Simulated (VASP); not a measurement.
Write the native input for VASP 6.6.1 that does the following.

```
Task                            : G0W0 quasiparticle levels
Functional                      : r2SCAN
Potentials or basis             : VASP PAW PBE potentials, release 64 (Be_GW, Se_GW, Zn_GW)
Cutoff                          : 500 eV
k mesh                          : 2 × 2 × 2
Occupations                     : gaussian, width 0.01 eV
Spin                            : no spin polarisation
Dipole correction               : no
GW scheme                       : G0W0
GW iterations                   : 1
Cutoff of the response function : 60
Frequency points                : 48
Empty bands                     : 208
Further INCAR settings          : ALGO = EVGW0; EDIFF = 1e-08; NBANDS = 221
```

The system is BeZnSe2.

```
CELL_PARAMETERS angstrom
3.81312 0.00000 0.00000
0.00000 3.81312 0.00000
0.00000 0.00000 5.46599
ATOMIC_POSITIONS crystal
Be 0.00000 0.00000 0.00000
Se 0.00000 0.50000 0.22500
Se 0.50000 0.00000 0.77500
Zn 0.50000 0.50000 0.50000
```

One way to write it, as run:

POSCAR

```
BeZnSe2
1.0
    3.8131242818      0.0000000000      0.0000000000
    0.0000000000      3.8131242818      0.0000000000
    0.0000000000      0.0000000000      5.4659892865
Be Se Zn
1 2 1
Direct
    0.0000000000      0.0000000000      0.0000000000
    0.0000000000      0.5000000000      0.2249968790
    0.5000000000      0.0000000000      0.7750031210
    0.5000000000      0.5000000000      0.5000000000
```

INCAR.step1

```
  PREC = Accurate
  ENCUT = 500
  EDIFF = 1E-8
  ISMEAR = 0
  SIGMA = 0.01
  LREAL = F
  LASPH = T
  NELM = 80
  ALGO = Normal
  LWAVE = T
  LCHARG = F
  METAGGA = R2SCAN
  LMIXTAU = T
```

INCAR.step2

```
  PREC = Accurate
  ENCUT = 500
  EDIFF = 1E-8
  ISMEAR = 0
  SIGMA = 0.01
  LREAL = F
  LASPH = T
  NELM = 1
  ALGO = Exact
  LWAVE = T
  LCHARG = F
  METAGGA = R2SCAN
  LMIXTAU = T
  NBANDS = 221
  LOPTICS = T
  ISTART = 1
```

INCAR.step3

```
  PREC = Accurate
  ENCUT = 500
  EDIFF = 1E-8
  ISMEAR = 0
  SIGMA = 0.01
  LREAL = F
  LASPH = T
  ALGO = EVGW0
  LWAVE = F
  LCHARG = F
  METAGGA = R2SCAN
  LMIXTAU = T
  NELMGW = 1
  NBANDS = 221
  ENCUTGW = 60.0
  NOMEGA = 48
  PRECFOCK = Fast
  ISTART = 1
  NBANDSGW = 21
```

KPOINTS

```
Automatic mesh
0
Gamma
  2 2 2
```

Potentials or basis: VASP PAW PBE potentials, release 64 (Be_GW, Se_GW, Zn_GW).

Launch:

```sh
$ cat potpaw_PBE.64/Be_GW/POTCAR potpaw_PBE.64/Se_GW/POTCAR potpaw_PBE.64/Zn_GW/POTCAR > POTCAR
$ cp INCAR.step1 INCAR
$ mpirun -np 1 vasp_std > vasp.out
$ cp INCAR.step2 INCAR
$ mpirun -np 1 vasp_std > vasp.out
$ cp INCAR.step3 INCAR
$ mpirun -np 1 vasp_std > vasp.out
```

Results of the run:

The band gap on the k mesh, mean-field level is 2.96 eV, direct. The quasiparticle gap is 3.36 eV and the least direct quasiparticle gap is 3.70 eV.

Caveat: the k points lie up to 0.82 Å⁻¹ apart; bands, screening cutoff and mesh are small and nothing is extrapolated, so the quasiparticle values aren't converged.

Wall time 7.1 min on 1 thread of Intel Xeon 8259CL, on a shared host, peak memory 0.84 GiB.
